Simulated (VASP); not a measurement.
A run of VASP 6.6.1 is set up as follows.

POSCAR

```
Ag
1.0
    0.0000000000      1.8796520000      2.1248240000
    1.8796520000      0.0000000000      2.1248240000
    1.8796520000      1.8796520000      0.0000000000
Ag
1
Direct
    0.0000000000      0.0000000000      0.0000000000
```

Contents of INCAR.step1:

```
SYSTEM = Ag
PREC     = Accurate       ! precision mode
ENCUT    = 520            ! plane-wave cutoff, eV
ISMEAR   = 0              ! smearing method
SIGMA    = 0.15           ! smearing width, eV
LREAL    = .False.        ! projectors in reciprocal space
LASPH    = .True.         ! aspherical terms in the spheres
NELM     = 80             ! most SCF steps
NBANDS   = 12             ! bands
GGA      = PE             ! functional
ALGO     = Normal         ! electronic algorithm
EDIFF    = 1E-4           ! SCF threshold, eV
LWAVE    = .True.         ! write WAVECAR
LCHARG   = .False.        ! write CHGCAR
```

File INCAR.step2:

```
SYSTEM = Ag
PREC     = Accurate       ! precision mode
ENCUT    = 520            ! plane-wave cutoff, eV
EDIFF    = 1E-6           ! SCF threshold, eV
ISMEAR   = 0              ! smearing method
SIGMA    = 0.15           ! smearing width, eV
LREAL    = .False.        ! projectors in reciprocal space
LASPH    = .True.         ! aspherical terms in the spheres
NELM     = 80             ! most SCF steps
ALGO     = Normal         ! electronic algorithm
ISIF     = 2              ! what is computed and relaxed
LWAVE    = .False.        ! write WAVECAR
LCHARG   = .False.        ! write CHGCAR
METAGGA  = R2SCAN         ! meta-GGA
LMIXTAU  = .True.       
NBANDS   = 12             ! bands
ISTART   = 1
```

The input KPOINTS:

```
Automatic mesh
0
Gamma
  20 20 20
  0 0 0
```

Potentials or basis: VASP PAW PBE potentials, release 64 (Ag).

Run with:

```bash
$ cat potpaw_PBE.64/Ag/POTCAR > POTCAR
$ cp INCAR.step1 INCAR
$ mpirun -np 1 vasp_std > vasp.out
$ cp INCAR.step2 INCAR
$ mpirun -np 1 vasp_std > vasp.out
```

(1) What does it give for the pressure?

(2) Estimate the band gap on the k mesh.

Results:

(1) 23.2 GPa.

(2) zero (an odd number of electrons rules out a gap without spin polarisation).

Caveat: the cell differs from its parent crystal (strain -0.080 along x and y, +0.040 along z); the stress differs along the axes, from 16 to 27 GPa; the PAW data sets were made with another functional, which shifts forces and pressure a little.

The r2SCAN single point behind this took 3.6 min (wall time) on one MPI rank of Intel Xeon Platinum 8488C (Sapphire Rapids). The host was shared, so the time is rough.
